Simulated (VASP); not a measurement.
# LuNb2Br3 (P6/mmm) in VASP: further runs

LuNb2Br3 is run at these levels: PBE; tasks: single point, relaxation of cell and atoms.

Program: VASP 6.6.1. These are calculated values, not measurements. Logs are shortened: lines on timing, memory, paths and dates and some standing lists are left out, and cuts for length are marked.

**1. The cell of the first run**

The structure is hexagonal, space group P6/mmm (No. 191). Conventional cell: a = 6.097 Å, b = 6.097 Å, c = 4.322 Å, α = 90.00°, β = 90.00°, γ = 120.00°. Within 4.6 Å of Lu (site symmetry 6/mmm) lie 6 Nb at 3.52 Å and 12 Br at 3.74 Å and 2 Lu at 4.32 Å. Nb (site symmetry -6m2) has 6 Br at 2.79 Å and 3 Nb at 3.52 Å and 3 Lu at 3.52 Å within 3.7 Å. Br (site symmetry mmm) has 4 Nb at 2.79 Å and 4 Br at 3.05 Å and 4 Lu at 3.74 Å within 3.8 Å.

The cell was generated, and may not be a known phase.

**2. Single point, PBE**

The input, INCAR:

```
  PREC = Accurate
  ENCUT = 520
  EDIFF = 1E-6
  ISMEAR = 0
  SIGMA = 0.1
  LREAL = F
  LASPH = T
  NELM = 100
  ALGO = Normal
  ISIF = 2
  LWAVE = F
  LCHARG = F
  GGA = PE
  NBANDS = 45
```

The input, KPOINTS:

```
Automatic mesh
0
Gamma
  3 3 4
```

The input, POSCAR:

```
LuNb2Br3
1.0
    6.0970104404     -0.0000000028      0.0000000000
   -3.0485052178      5.2801659299      0.0000000000
    0.0000000000      0.0000000000      4.3223747470
Lu Nb Br
1 2 3
Direct
    0.0000000000      0.0000000000      0.0000000000
    0.6666666667      0.3333333333      0.0000000000
    0.3333333333      0.6666666667      0.0000000000
    0.5000000000      0.5000000000      0.5000000000
    0.5000000000      0.0000000000      0.5000000000
    0.0000000000      0.5000000000      0.5000000000
```

Potentials or basis: VASP PAW PBE potentials, release 64 (Lu, Nb_sv, Br).

The run is started by

```
> cat potpaw_PBE.64/Lu/POTCAR potpaw_PBE.64/Nb_sv/POTCAR potpaw_PBE.64/Br/POTCAR > POTCAR
> mpirun -np 1 vasp_std > vasp.out
```

OUTCAR:

```text
PREC = Accurate
   ENCUT = 520
   EDIFF = 1E-6
   ISMEAR = 0
   LREAL = F
   LASPH = T
   NELM = 100
   ISIF = 2
   GGA = PE

 ion  position               nearest neighbor table
   1  0.000  0.000  0.000-
   2  0.667  0.333  0.000-   5 2.79   5 2.79   6 2.79   6 2.79   4 2.79   4 2.79
   3  0.333  0.667  0.000-   5 2.79   5 2.79   6 2.79   6 2.79   4 2.79   4 2.79
   4  0.500  0.500  0.500-   2 2.79   3 2.79   2 2.79   3 2.79
   5  0.500  0.000  0.500-   2 2.79   3 2.79   2 2.79   3 2.79
   6  0.000  0.500  0.500-   2 2.79   3 2.79   2 2.79   3 2.79

  LATTYP: Found a hexagonal cell.
 ALAT       =     6.0970104404
 C/A-ratio  =     0.7089334665

  Lattice vectors:

 A1 = (   6.0970104404,  -0.0000000028,   0.0000000000)
 A2 = (  -3.0485052178,   5.2801659299,   0.0000000000)
 A3 = (   0.0000000000,   0.0000000000,   4.3223747470)

Analysis of symmetry for initial positions (statically):
=====================================================================
 Subroutine PRICEL returns:
 Original cell was already a primitive cell.

 Routine SETGRP: Setting up the symmetry group for a
 hexagonal supercell.

 Subroutine GETGRP returns: Found 24 space group operations
 (whereof 24 operations were pure point group operations)
 out of a pool of 24 trial point group operations.

The static configuration has the point symmetry D_6h.

Analysis of symmetry for dynamics (positions and initial velocities):
=====================================================================
 Subroutine PRICEL returns:
 Original cell was already a primitive cell.

 Routine SETGRP: Setting up the symmetry group for a
 hexagonal supercell.

 Subroutine GETGRP returns: Found 24 space group operations
 (whereof 24 operations were pure point group operations)
 out of a pool of 24 trial point group operations.

The dynamic configuration has the point symmetry D_6h.

 Subroutine INISYM returns: Found 24 space group operations
 (whereof 24 operations are pure point group operations),
 and found     1 'primitive' translations

----------------------------------------------------------------------------------------

                                     Primitive cell
[... 81 lines left out ...]
   ENCUT  =  520.0 eV  38.22 Ry    6.18 a.u.  11.34 11.34  8.04*2*pi/ulx,y,z
   NELM   =    100;   NELMIN=  2; NELMDL= -5     # of ELM steps
   EDIFF  = 0.1E-05   stopping-criterion for ELM
   LREAL  =      F    real-space projection
   EDIFFG = 0.1E-04   stopping-criterion for IOM
   NSW    =      0    number of steps for IOM
   IBRION =     -1    ionic relax: 0-MD 1-quasi-New 2-CG
   NFREE  =      0    steps in history (QN), initial steepest desc. (CG)
   ISIF   =      2    stress and relaxation
   ISYM   =      2    0-nonsym 1-usesym 2-fastsym
   POTIM  = 0.5000    time-step for ionic-motion
   TEBEG  =    0.0;   TEEND  =   0.0 temperature during run
   PSTRESS=    0.0 pullay stress
   NELECT =      72.0000    total number of electrons
   NUPDOWN=      -1.0000    fix difference up-down
   EMIN   =  10.00;   EMAX   =-10.00  energy-range for DOS
   EFERMI =   0.00;   METHOD = LEGACY
   ISMEAR =     0;   SIGMA  =   0.10  broadening in eV -4-tet -1-fermi 0-gaus
   EFERMI_NEDOS =   21; number of points for ismear=-14 and -15
   IALGO  =     38    algorithm
   IMIX   =      4    mixing-type and parameters
     AMIX     =   0.40;   BMIX     =  1.00
     AMIX_MAG =   1.60;   BMIX_MAG =  1.00
  volume/ion in A,a.u.               =      23.19       156.51
  Fermi-wavevector in a.u.,A,eV,Ry     =   1.314286  2.483641 23.502007  1.727349
  Thomas-Fermi vector in A             =   2.444550
   LORBIT       =      0    0 simple, 1 ext, 2 COOP (PROOUT), +10 PAW based schemes
   GGA     = PE    functional components
   LHFCALC =     F    Hartree Fock is set to
   AEXX    =    0.0000 exact exchange contribution
   IVDW    =     0    specifies the selected vdW correction
   LEPSILON=     F    determine dielectric tensor
   LRPA    =     F    only Hartree local field effects (RPA)
 non-spin polarized calculation
 Gauss-broadening in eV      SIGMA  =   0.10
  energy-cutoff  :      520.00
  volume of cell :      139.15
 maximum number of plane-waves:      3780
 NGX is ok and might be reduce to    48

 number of electron      72.0000020 magnetization

 Free energy of the ion-electron system (eV)
  ---------------------------------------------------
  ext. energy  EPLUGINS =         0.00000000
  ---------------------------------------------------
  free energy    TOTEN  =       -27.27489668 eV

  energy without entropy =      -27.24133729  energy(sigma->0) =      -27.25811699

 E-fermi :   6.7248     XC(G=0): -10.5819

 val. band max:        6.6999114125   @ k =   0.3333  -0.0000   0.0000
 cond. band min:       6.7926213700   @ k =   0.3333  -0.0000   0.2500
 fundamental gap:      0.0927099575
 Fermi energy:         6.7248401798

 k-point     1 :       0.0000    0.0000    0.0000
  band No.  band energies     occupation
      1     -50.8055      2.00000
      2     -48.7795      2.00000
      3     -48.7675      2.00000
      4     -25.0251      2.00000
      5     -24.9955      2.00000
      6     -24.8363      2.00000
[... 421 lines left out ...]
     44       8.7994      0.00000
     45       9.2751      0.00000

------------------------ aborting loop because EDIFF is reached ----------------------------------------

  FORCE on cell =-STRESS in cart. coord.  units (eV):
  Direction    XX          YY          ZZ          XY          YZ          ZX
  --------------------------------------------------------------------------------------
  -------------------------------------------------------------------------------------
  Total        0.1663706      0.1663706     -0.0745910     -0.0000000     -0.0000000      0.0000000
  in kB        1.9155799      1.9155799     -0.8588362     -0.0000000     -0.0000000      0.0000000
  external PRESSURE =       0.9907745 kB  Pullay stress =       0.0000000 kB

 VOLUME and BASIS-vectors are now :
 -----------------------------------------------------------------------------
  energy-cutoff  :      520.00
  volume of cell :      139.15
      direct lattice vectors                 reciprocal lattice vectors
     6.097010440 -0.000000003  0.000000000     0.164014809  0.094693994  0.000000000
    -3.048505218  5.280165930  0.000000000     0.000000000  0.189387988  0.000000000
     0.000000000  0.000000000  4.322374747     0.000000000  0.000000000  0.231354304

 POSITION                                       TOTAL-FORCE (eV/Angst)
 -----------------------------------------------------------------------------------
      0.00000      0.00000      0.00000         0.000000     -0.000000      0.000000
      3.04851      1.76006      0.00000         0.000000     -0.000000      0.000000
      0.00000      3.52011      0.00000        -0.000000      0.000000      0.000000
      1.52425      2.64008      2.16119         0.000000     -0.000000      0.000000
      3.04851     -0.00000      2.16119         0.000000     -0.000000      0.000000
     -1.52425      2.64008      2.16119         0.000000     -0.000000      0.000000
 -----------------------------------------------------------------------------------
    total drift:                               -0.000000      0.000000      0.000000

  FREE ENERGIE OF THE ION-ELECTRON SYSTEM (eV)
  ---------------------------------------------------
  free  energy   TOTEN  =       -27.2748966795 eV

  energy  without entropy=      -27.2413372918  energy(sigma->0) =      -27.25811699
```

OSZICAR:

```text
N       E                     dE             d eps       ncg     rms          rms(c)
DAV:   1     0.751674076374E+03    0.75167E+03   -0.33002E+04  1248   0.387E+03
DAV:   2     0.104112106639E+03   -0.64756E+03   -0.62153E+03   998   0.898E+02
DAV:   3    -0.134140937157E+02   -0.11753E+03   -0.11280E+03  1167   0.201E+02
DAV:   4    -0.270335063843E+02   -0.13619E+02   -0.13335E+02  1276   0.601E+01
DAV:   5    -0.281594885893E+02   -0.11260E+01   -0.10886E+01  1484   0.143E+01    0.167E+01
DAV:   6    -0.274603415257E+02    0.69915E+00   -0.45608E+00  1324   0.104E+01    0.894E+00
DAV:   7    -0.273947611516E+02    0.65580E-01   -0.31203E+00  1492   0.925E+00    0.436E+00
DAV:   8    -0.272764603651E+02    0.11830E+00   -0.65136E-01  1279   0.610E+00    0.151E+00
DAV:   9    -0.272748401156E+02    0.16202E-02   -0.56833E-02  1484   0.245E+00    0.371E-01
DAV:  10    -0.272747749794E+02    0.65136E-04   -0.10122E-02  1258   0.830E-01    0.126E-01
DAV:  11    -0.272748820924E+02   -0.10711E-03   -0.11580E-03  1484   0.304E-01    0.327E-02
DAV:  12    -0.272748925231E+02   -0.10431E-04   -0.14379E-04  1216   0.135E-01    0.131E-02
DAV:  13    -0.272748969428E+02   -0.44197E-05   -0.13859E-05  1220   0.267E-02    0.562E-03
DAV:  14    -0.272748966795E+02    0.26334E-06   -0.18343E-06   839   0.158E-02
   1 F= -.27274897E+02 E0= -.27258117E+02  d E =-.335594E-01
```

stdout:

```text
POSCAR found type information on POSCAR LuNbBr
 POSCAR found :  3 types and       6 ions
 scaLAPACK will be used
 LDA part: xc-table for (Slater+PW92), standard interpolation
 POSCAR, INCAR and KPOINTS ok, starting setup
 FFT: planning ... GRIDC
 FFT: planning ... GRID_SOFT
 FFT: planning ... GRID
 WAVECAR not read
 entering main loop
```

Run time: 88 s. Hardware: 1 thread of Intel Xeon Platinum 8259CL at 2.50GHz (Skylake/Cascade Lake), shared host; peak memory 0.27 GiB.

What came out:

| Quantity | Value |
| --- | --- |
| Free energy | -27.2749 eV |
| Pressure | 0.1 GPa |
| Band gap on the k mesh | zero (bands 36 and 37 overlap by 0.75 eV) |

Caveat: the k points lie up to 0.40 Å⁻¹ apart, too coarse for converged energies and pressures of a metal; spin-orbit coupling is left out, which moves the levels of the heavy elements.

**3. Relaxation of cell and atoms, PBE**

This run uses another cell than the first one, of 27.72 Å³/atom.

The input, INCAR:

```
ALGO = Normal
EDIFF = 1E-6
EDIFFG = -0.04
ENCUT = 600
GGA = PE
IBRION = 2
ISIF = 3
ISMEAR = 0
LASPH = T
LCHARG = F
LREAL = F
LWAVE = F
NELM = 100
NSW = 90
PREC = Accurate
SIGMA = 0.1
```

The input, KPOINTS:

```
k-points
0
Gamma
  3 3 4
```

The input, POSCAR:

```
LuNb2Br3
1.0
    6.3230511900      0.0000000000      0.0000000000
   -3.1615255900      5.4759229600      0.0000000000
    0.0000000000      0.0000000000      4.8030700700
Lu Nb Br
1 2 3
Direct
    0.0000000000      0.0000000000      0.0000000000
    0.6666666700      0.3333333300      0.0000000000
    0.3333333300      0.6666666700      0.0000000000
    0.5000000000      0.5000000000      0.5000000000
    0.5000000000      0.0000000000      0.5000000000
    0.0000000000      0.5000000000      0.5000000000
```

Potentials or basis: VASP PAW PBE potentials, release 64 (Lu, Nb_sv, Br).

The run is started by

```
> cat potpaw_PBE.64/Lu/POTCAR potpaw_PBE.64/Nb_sv/POTCAR potpaw_PBE.64/Br/POTCAR > POTCAR
> mpirun -np 1 vasp_std > vasp.out
```

OUTCAR:

```text
EDIFF = 1E-6
   EDIFFG = -0.04
   ENCUT = 600
   GGA = PE
   IBRION = 2
   ISIF = 3
   ISMEAR = 0
   LASPH = T
   LREAL = F
   NELM = 100
   NSW = 90
   PREC = Accurate

 ion  position               nearest neighbor table
   1  0.000  0.000  0.000-
   2  0.667  0.333  0.000-
   3  0.333  0.667  0.000-
   4  0.500  0.500  0.500-
   5  0.500  0.000  0.500-
   6  0.000  0.500  0.500-

  LATTYP: Found a hexagonal cell.
 ALAT       =     6.3230511900
 C/A-ratio  =     0.7596127132

  Lattice vectors:

 A1 = (   6.3230511900,   0.0000000000,   0.0000000000)
 A2 = (  -3.1615255900,   5.4759229600,   0.0000000000)
 A3 = (   0.0000000000,   0.0000000000,   4.8030700700)

Analysis of symmetry for initial positions (statically):
=====================================================================
 Subroutine PRICEL returns:
 Original cell was already a primitive cell.

 Routine SETGRP: Setting up the symmetry group for a
 hexagonal supercell.

 Subroutine GETGRP returns: Found 24 space group operations
 (whereof 24 operations were pure point group operations)
 out of a pool of 24 trial point group operations.

The static configuration has the point symmetry D_6h.

Analysis of symmetry for dynamics (positions and initial velocities):
=====================================================================
 Subroutine PRICEL returns:
 Original cell was already a primitive cell.

 Routine SETGRP: Setting up the symmetry group for a
 hexagonal supercell.

 Subroutine GETGRP returns: Found 24 space group operations
 (whereof 24 operations were pure point group operations)
 out of a pool of 24 trial point group operations.

The dynamic configuration has the point symmetry D_6h.

 Subroutine INISYM returns: Found 24 space group operations
 (whereof 24 operations are pure point group operations),
 and found     1 'primitive' translations

----------------------------------------------------------------------------------------

[... 85 lines left out ...]
   LREAL  =      F    real-space projection
   EDIFFG = -.4E-01   stopping-criterion for IOM
   NSW    =     90    number of steps for IOM
   IBRION =      2    ionic relax: 0-MD 1-quasi-New 2-CG
   NFREE  =      1    steps in history (QN), initial steepest desc. (CG)
   ISIF   =      3    stress and relaxation
   ISYM   =      2    0-nonsym 1-usesym 2-fastsym
   POTIM  = 0.5000    time-step for ionic-motion
   TEBEG  =    0.0;   TEEND  =   0.0 temperature during run
   PSTRESS=    0.0 pullay stress
   NELECT =      72.0000    total number of electrons
   NUPDOWN=      -1.0000    fix difference up-down
   EMIN   =  10.00;   EMAX   =-10.00  energy-range for DOS
   EFERMI =   0.00;   METHOD = LEGACY
   ISMEAR =     0;   SIGMA  =   0.10  broadening in eV -4-tet -1-fermi 0-gaus
   EFERMI_NEDOS =   21; number of points for ismear=-14 and -15
   IALGO  =     38    algorithm
   IMIX   =      4    mixing-type and parameters
     AMIX     =   0.40;   BMIX     =  1.00
     AMIX_MAG =   1.60;   BMIX_MAG =  1.00
  volume/ion in A,a.u.               =      27.72       187.05
  Fermi-wavevector in a.u.,A,eV,Ry     =   1.238468  2.340365 20.868646  1.533802
  Thomas-Fermi vector in A             =   2.372992
   LORBIT       =      0    0 simple, 1 ext, 2 COOP (PROOUT), +10 PAW based schemes
   GGA     = PE    functional components
   LHFCALC =     F    Hartree Fock is set to
   AEXX    =    0.0000 exact exchange contribution
   IVDW    =     0    specifies the selected vdW correction
   LEPSILON=     F    determine dielectric tensor
   LRPA    =     F    only Hartree local field effects (RPA)
 conjugate gradient relaxation of ions
 non-spin polarized calculation
 Gauss-broadening in eV      SIGMA  =   0.10
  energy-cutoff  :      600.00
  volume of cell :      166.30
 maximum number of plane-waves:      5576
 NGX is ok and might be reduce to    50

--------------------------------------- Ionic step        1  -------------------------------------------

 number of electron      71.9999999 magnetization

 Free energy of the ion-electron system (eV)
  ---------------------------------------------------
  ext. energy  EPLUGINS =         0.00000000
  ---------------------------------------------------
  free energy    TOTEN  =       -26.33992304 eV

  energy without entropy =      -26.27920071  energy(sigma->0) =      -26.30956187

 E-fermi :   5.0403     XC(G=0):  -9.7405

 val. band max:        5.0309265797   @ k =   0.3333   0.3333   0.2500
 cond. band min:       5.0453563697   @ k =   0.3333  -0.0000   0.2500
 fundamental gap:      0.0144297899
 Fermi energy:         5.0402956002

 k-point     1 :       0.0000    0.0000    0.0000
  band No.  band energies     occupation
      1     -53.0721      2.00000
      2     -50.7835      2.00000
      3     -50.7770      2.00000
      4     -27.0081      2.00000
      5     -26.9941      2.00000
      6     -26.7275      2.00000
[... 602 lines left out ...]
--------------------------------------- Ionic step        6  -------------------------------------------

 number of electron      71.9999998 magnetization

 Free energy of the ion-electron system (eV)
  ---------------------------------------------------
  ext. energy  EPLUGINS =         0.00000000
  ---------------------------------------------------
  free energy    TOTEN  =       -27.27855437 eV

  energy without entropy =      -27.24500649  energy(sigma->0) =      -27.26178043

 E-fermi :   6.6973     XC(G=0): -10.5681

 val. band max:        6.6731575665   @ k =   0.3333  -0.0000   0.0000
 cond. band min:       6.7649318995   @ k =   0.3333  -0.0000   0.2500
 fundamental gap:      0.0917743330
 Fermi energy:         6.6973008277

 k-point     1 :       0.0000    0.0000    0.0000
  band No.  band energies     occupation
      1     -50.8422      2.00000
      2     -48.8111      2.00000
      3     -48.7993      2.00000
      4     -25.0548      2.00000
      5     -25.0257      2.00000
      6     -24.8672      2.00000
[... 436 lines left out ...]
  FREE ENERGIE OF THE ION-ELECTRON SYSTEM (eV)
  ---------------------------------------------------
  free  energy   TOTEN  =       -27.2785543703 eV

  energy  without entropy=      -27.2450064938  energy(sigma->0) =      -27.26178043

 reached required accuracy - stopping structural energy minimisation
```

CONTCAR:

```text
LuNb2Br3
   1.00000000000000
     6.1061806258135487   -0.0000000002081762   -0.0000000000000000
    -3.0530903082585521    5.2881075421823036    0.0000000000000000
    -0.0000000000000000   -0.0000000000000000    4.3218218452082073
  Lu              Nb              Br
     1     2     3
Direct
     1.0000000000000000    0.0000000000000000    0.0000000000000000
     0.6666666699999979    0.3333333300000021    0.0000000000000000
     0.3333333300000021    0.6666666699999979    1.0000000000000000
     0.5000000000000000    0.5000000000000000    0.5000000000000000
     0.5000000000000000    0.0000000000000000    0.5000000000000000
     1.0000000000000000    0.5000000000000000    0.5000000000000000

  0.00000000E+00  0.00000000E+00  0.00000000E+00
  0.00000000E+00  0.00000000E+00  0.00000000E+00
  0.00000000E+00  0.00000000E+00  0.00000000E+00
  0.00000000E+00  0.00000000E+00  0.00000000E+00
  0.00000000E+00  0.00000000E+00  0.00000000E+00
  0.00000000E+00  0.00000000E+00  0.00000000E+00
```

It took 15 min on 1 thread of Intel Xeon Platinum 8259CL at 2.50GHz (Skylake/Cascade Lake), shared host; peak memory 0.42 GiB.

Results:

```yaml
Free_energy: -27.2786 eV
Relaxed_volume: 23.26 Å³/atom
Relaxed_cell: a = 6.106 Å, b = 6.106 Å, c = 4.322 Å, α = 90.00°, β = 90.00°, γ = 120.00°
Space_group_after_relaxing_to_0.1_Å: P6/mmm (No. 191)
Energy_gained_by_relaxing: 156.4 meV/atom
Ionic_steps: 6
Pressure_after_relaxing: -0.1 GPa
Band_gap_on_the_k_mesh: zero (bands 36 and 37 overlap by 0.74 eV)
```

Step by step:
| step | energy change (eV) | largest force (eV/Å) | pressure (GPa) | volume (Å³) |
| --- | --- | --- | --- | --- |
| 1 | 0.0000 | 0.0000 | -7.56 | 166.30 |
| 2 | -0.9051 | 0.0000 | 1.39 | 136.67 |
| 3 | -0.9087 | 0.0000 | 0.59 | 138.14 |
| 4 | -0.9380 | 0.0000 | 0.27 | 138.80 |
| 5 | -0.9381 | 0.0000 | 0.27 | 138.78 |
| 6 | -0.9386 | 0.0000 | -0.07 | 139.55 |

Final structure:
```
Lu Nb Br
1.0
     6.10618    0.00000    0.00000
    -3.05309    5.28811    0.00000
     0.00000    0.00000    4.32182
Lu Nb Br
1 2 3
Direct
  0.00000 0.00000 0.00000
  0.66667 0.33333 0.00000
  0.33333 0.66667 0.00000
  0.50000 0.50000 0.50000
  0.50000 0.00000 0.50000
  0.00000 0.50000 0.50000
```

Caveat: the k points lie up to 0.40 Å⁻¹ apart in the final cell, too coarse for converged energies and pressures of a metal; the volume moved by over 15 % at a fixed basis, so the end points are rough; spin-orbit coupling is left out, which moves the levels of the heavy elements.

The gap in the log of VASP goes by the Fermi energy; the results here count the filled bands.